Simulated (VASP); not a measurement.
# Cs (P1) in VASP: further runs, part 2 of 2

VASP 6.6.1. Earlier steps stand in the parts before.

## Step 3: Single point, PBE

INCAR

```
SYSTEM = Cs
ALGO = Fast ; EDIFF = 1E-7
ENCUT = 520 ; GGA = PE
ISIF = 2 ; ISMEAR = 0
LASPH = .TRUE. ; LCHARG = .FALSE.
LREAL = .FALSE. ; LWAVE = .FALSE.
NBANDS = 36 ; NELM = 80
PREC = Accurate ; SIGMA = 0.1
```

KPOINTS

```
k-points
0
G
  2 2 2
  0 0 0
```

POSCAR

```
Cs
1.0
    9.3249643477      0.0000000000      0.0000000000
    3.5464049445      8.7999714870      0.0000000000
    3.0753617570      3.1819564084      8.5705682531
Cs
6
Direct
    0.9727213736      0.2193217296      0.1318144748
    0.6969782440      0.3292912783      0.6855530634
    0.3762617047      0.9006996253      0.8056459828
    0.3587881008      0.3493357652      0.2666570838
    0.0811001094      0.7012649856      0.6069168059
    0.7233815482      0.7915209633      0.1782651238
```

Potentials or basis: VASP PAW PBE potentials, release 64 (Cs_sv).

The run is started by

```
$ cat potpaw_PBE.64/Cs_sv/POTCAR > POTCAR
$ mpirun -np 1 vasp_std > vasp.out
```

OUTCAR:

```text
SYSTEM = Cs
   EDIFF = 1E-7
   ENCUT = 520
   GGA = PE
   ISIF = 2
   ISMEAR = 0
   LASPH = .TRUE.
   LREAL = .FALSE.
   NELM = 80
   PREC = Accurate

 ion  position               nearest neighbor table
   1  0.973  0.219  0.132-
   2  0.697  0.329  0.686-
   3  0.376  0.901  0.806-
   4  0.359  0.349  0.267-
   5  0.081  0.701  0.607-
   6  0.723  0.792  0.178-

  LATTYP: Found a triclinic cell.
 ALAT       =    10.2585873925
 B/A-ratio  =     1.3201471690
 C/A-ratio  =     1.0795014516
 COS(alpha) =     0.0016327484
 COS(beta)  =     0.5151364045
 COS(gamma) =     0.7258750480

  Lattice vectors:

 A1 = (  -0.4710431875,  -5.6180150786,   8.5705682531)
 A2 = (   8.8539211602,  -5.6180150786,   8.5705682531)
 A3 = (  -6.2496025907,   3.1819564084,   8.5705682531)

Analysis of symmetry for initial positions (statically):
[... 163 lines left out ...]

  energy without entropy =       -4.95591218  energy(sigma->0) =       -4.97470242

 E-fermi :   0.5271     XC(G=0):  -5.3511

 val. band max:        0.5066567791   @ k =   0.5000   0.5000   0.5000
 cond. band min:       0.5382966150   @ k =   0.0000   0.5000   0.5000
 fundamental gap:      0.0316398359
 Fermi energy:         0.5271287425

 k-point     1 :       0.0000    0.0000    0.0000
  band No.  band energies     occupation
      1     -23.5201      2.00000
      2     -23.4953      2.00000
      3     -23.4675      2.00000
      4     -23.4630      2.00000
      5     -23.4547      2.00000
      6     -23.4356      2.00000
[... 301 lines left out ...]
     35       1.6995      0.00000
     36       1.9180      0.00000

------------------------ aborting loop because EDIFF is reached ----------------------------------------

  FORCE on cell =-STRESS in cart. coord.  units (eV):
  Direction    XX          YY          ZZ          XY          YZ          ZX
  --------------------------------------------------------------------------------------
  -------------------------------------------------------------------------------------
  Total       -0.1258706      0.1458992      0.1759624     -0.0602509     -0.3408075      0.0525783
  in kB       -0.2867457      0.3323727      0.4008598     -0.1372574     -0.7763932      0.1197785
  external PRESSURE =       0.1488289 kB  Pullay stress =       0.0000000 kB

 VOLUME and BASIS-vectors are now :
 -----------------------------------------------------------------------------
  energy-cutoff  :      520.00
  volume of cell :      703.30
      direct lattice vectors                 reciprocal lattice vectors
     9.324964348  0.000000000  0.000000000     0.107239016 -0.043217524 -0.022435209
     3.546404944  8.799971487  0.000000000     0.000000000  0.113636732 -0.042189399
     3.075361757  3.181956408  8.570568253     0.000000000  0.000000000  0.116678378

 POSITION                                       TOTAL-FORCE (eV/Angst)
 -----------------------------------------------------------------------------------
     10.25377      2.34945      1.12972         0.011735     -0.009541     -0.014102
      9.77542      5.07915      5.87558        -0.001530     -0.032088     -0.004182
      9.18053     10.48966      6.90484         0.016507     -0.009878     -0.019266
      5.40464      3.92264      2.28540         0.012677      0.028204      0.005978
      5.10971      8.10229      5.20162        -0.029913      0.015931      0.009560
     10.10079      7.53259      1.52783        -0.009476      0.007371      0.022011
 -----------------------------------------------------------------------------------
    total drift:                               -0.000506     -0.000076     -0.000111

  FREE ENERGIE OF THE ION-ELECTRON SYSTEM (eV)
  ---------------------------------------------------
  free  energy   TOTEN  =        -4.9934926535 eV

  energy  without entropy=       -4.9559121820  energy(sigma->0) =       -4.97470242
```

It took 2.8 min on 1 thread of Intel Xeon 6975P-C (Granite Rapids), shared host; peak memory 0.78 GiB.

Results:

| Item | Value |
| --- | --- |
| Free energy | -4.9935 eV |
| Pressure | 0.0 GPa |
| Largest force | 0.035 eV/Å |
| Band gap on the k mesh | zero (bands 27 and 28 overlap by 0.52 eV) |

Forces in eV/Å, atoms in the order of the input:
```
Cs   0.012 -0.010 -0.014
Cs  -0.002 -0.032 -0.004
Cs   0.017 -0.010 -0.019
Cs   0.013  0.028  0.006
Cs  -0.030  0.016  0.010
Cs  -0.009  0.007  0.022
```

Caveat: the k points lie up to 0.38 Å⁻¹ apart, too coarse for converged energies and pressures of a metal; spin-orbit coupling is left out, which moves the levels of the heavy elements.

## Step 4: Relaxation of cell and atoms, PBE

INCAR

```
PREC = Accurate
ENCUT = 600
EDIFF = 1E-6
ISMEAR = 0
SIGMA = 0.1
LREAL = F
LASPH = T
NELM = 80
ALGO = Fast
ISIF = 3
LWAVE = F
LCHARG = F
GGA = PE
IBRION = 2
NSW = 90
EDIFFG = -0.04
```

KPOINTS

```
regular mesh
0
Gamma
  2 2 2
```

POSCAR is that of step 3.

The run is started by

```
$ cat potpaw_PBE.64/Cs_sv/POTCAR > POTCAR
$ mpirun -np 1 vasp_std > vasp.out
```

Run time: 8.8 min. Hardware: 1 thread of Intel Xeon 6975P-C (Granite Rapids), shared host; peak memory 1.1 GiB.

It converged, with:

* Free energy: -5.0030 eV
* Relaxed volume: 118.16 Å³/atom
* Relaxed cell: a = 9.293 Å, b = 9.515 Å, c = 9.639 Å, α = 65.92°, β = 71.36°, γ = 68.42°
* Space group after relaxing (to 0.1 Å): P1 (No. 1)
* Energy gained by relaxing: 1.6 meV/atom
* Ionic steps: 3
* Pressure after relaxing: 0.0 GPa
* Largest force after relaxing: 0.039 eV/Å
* Band gap on the k mesh: zero (bands 27 and 28 overlap by 0.51 eV)

Forces on the atoms (eV/Å):
```
Cs   0.012 -0.008 -0.013
Cs  -0.002 -0.032 -0.002
Cs   0.017 -0.014 -0.023
Cs   0.017  0.029  0.007
Cs  -0.034  0.019  0.005
Cs  -0.011  0.006  0.026
```

Stress tensor (GPa, compression positive):
```
-0.02 -0.02  0.00
-0.02  0.01 -0.05
 0.00 -0.05  0.01
```

The path:
| step | energy change (eV) | largest force (eV/Å) | pressure (GPa) | volume (Å³) |
| --- | --- | --- | --- | --- |
| 1 | 0.0000 | 0.0352 | 0.02 | 703.30 |
| 2 | -0.0027 | 0.0355 | 0.02 | 704.74 |
| 3 | -0.0094 | 0.0393 | 0.00 | 708.99 |

Final structure:
```
Cs
1.0
     9.29328   -0.01803    0.01573
     3.51734    8.84003   -0.09045
     3.07322    3.09905    8.59480
Cs
6
Cartesian
  10.2186 2.3280 1.1257
  9.7420 5.0167 5.8726
  9.1439 10.4502 6.8451
  5.3850 3.9136 2.2670
  5.0797 8.0817 5.1560
  10.0527 7.5379 1.4762
```

Levels at points of the mesh, in eV from the Fermi level:
| k point | band 24 | band 25 | band 26 | band 27 | band 28 | band 29 | band 30 | band 31 |
| --- | --- | --- | --- | --- | --- | --- | --- | --- |
| (0.00, 0.00, 0.00) | -10.71 | -1.75 | 0.10 | 0.18 | 0.36 | 0.44 | 0.58 | 0.63 |
| (0.50, 0.00, 0.00) | -10.71 | -1.11 | -1.06 | 0.14 | 0.15 | 0.18 | 0.57 | 0.69 |
| (0.00, 0.50, 0.00) | -10.73 | -1.09 | -1.03 | 0.19 | 0.26 | 0.32 | 0.45 | 0.60 |
| (0.50, 0.50, 0.00) | -10.73 | -0.81 | -0.78 | -0.23 | -0.17 | 0.05 | 0.15 | 0.85 |
| (0.00, 0.00, 0.50) | -10.73 | -1.14 | -1.07 | 0.26 | 0.35 | 0.41 | 0.56 | 0.58 |
| (0.50, 0.00, 0.50) | -10.74 | -0.75 | -0.71 | -0.37 | -0.25 | 0.03 | 0.19 | 0.88 |
| (0.00, 0.50, 0.50) | -10.71 | -0.88 | -0.87 | -0.27 | -0.13 | -0.02 | 0.54 | 0.61 |
| (0.50, 0.50, 0.50) | -10.72 | -0.85 | -0.83 | -0.21 | -0.03 | 0.09 | 0.45 | 0.48 |

Caveat: the k points lie up to 0.38 Å⁻¹ apart in the final cell, too coarse for converged energies and pressures of a metal; spin-orbit coupling is left out, which moves the levels of the heavy elements.

## Step 5: Summary

| task | cell | cutoff (eV) | gap on the mesh (eV) | pressure (GPa) | largest force (eV/Å) |
| --- | --- | --- | --- | --- | --- |
| single point | a = 10.528, b = 9.646, c = 10.259 Å, angles 123.2, 115.6, 95.8°, 6 atoms, atomic positions A | 520 | none | 0.0 | 0.04 |
| single point | a = 9.325, b = 9.488, c = 9.646 Å, angles 64.8, 71.4, 68.1°, 6 atoms, atomic positions B | 520 | none | 0.0 | 0.04 |
| relaxation of cell and atoms | relaxed from a = 9.325, b = 9.488, c = 9.646 Å, angles 64.8, 71.4, 68.1°, 6 atoms, atomic positions B | 600 | none | 0.0 | 0.04 |

Alike in all rows: level PBE; potentials or basis VASP PAW PBE potentials, release 64 (Cs_sv); no spin polarisation; k mesh 2 × 2 × 2; smearing gaussian 0.1 eV.

Caveats: all runs use coarse meshes; spin-orbit coupling is left out, which moves the levels of the heavy elements.

Absolute energies hang on the potentials; compare differences alone.

The gap in the log of VASP goes by the Fermi energy; the results here count the filled bands.